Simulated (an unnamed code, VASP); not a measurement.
# TiNi in VASP and in the unnamed code

```
Ni Ti
1.0
     4.08604    0.00000    0.00000
     0.00000    2.85620    0.00000
     0.00000    0.00000    4.58676
Ni Ti
2 2
Direct
  0.75051 0.99178 0.82252
  0.25102 0.99379 0.17476
  0.75456 0.49544 0.27874
  0.24966 0.48123 0.71813
```

Change from the starting cell: atoms moved at random, drawn with an rms of 0.05 Å.

Alike in both runs: task single point; functional PBEsol; k mesh 7 × 9 × 6; occupations fermi-dirac, width 0.05 eV; collinear spin.

```csv
,VASP,unnamed code
version,VASP 6.6.1,unnamed code
potentials or method,"VASP PAW PBE potentials, release 64 (Ni, Ti_sv), cutoff 520 eV","all-electron LAPW, scalar-relativistic"
```

|  | VASP | unnamed code | unnamed code less VASP |
| --- | --- | --- | --- |
| gap on the k mesh at the Fermi level (eV) | none | none | - |
| pressure (GPa) | -3.4 | -3.3 | +0.06 |
| traceless stress, the component that is largest in VASP (GPa) | -0.73 | -0.74 | -0.008 |
| rms of the force components (eV/Å) | 0.138 | 0.138 | +0.0004 |
| net moment per atom (μB) | 0.00 | 0.00 | 0.000 |

VASP's potentials were made for PBE, not for PBEsol. Atom by atom the forces differ by 0.005 eV/Å (rms over components). A gap of «none» marks a metal or a gap that the smearing closes. The unnamed code ran all-electron here, and VASP with PAW potentials.

How long it took:

|  | VASP | unnamed code |
| --- | --- | --- |
| wall time | not given | 228 s |
| run on | 1 core | 4 threads |
| processor | virtual AMD Turin | Arm Neoverse V1 |
| launch command | `mpirun -np 1 vasp_std > vasp.out` | `dft run input.yaml --threads 4 --pin off --max-ram 12288MiB --backend cpu --events-out ev --progress --plain --runs-dir out` |

Each run was timed once on a shared host, so it is rough. A time includes anything else that the run computed. The unnamed code was a development build.
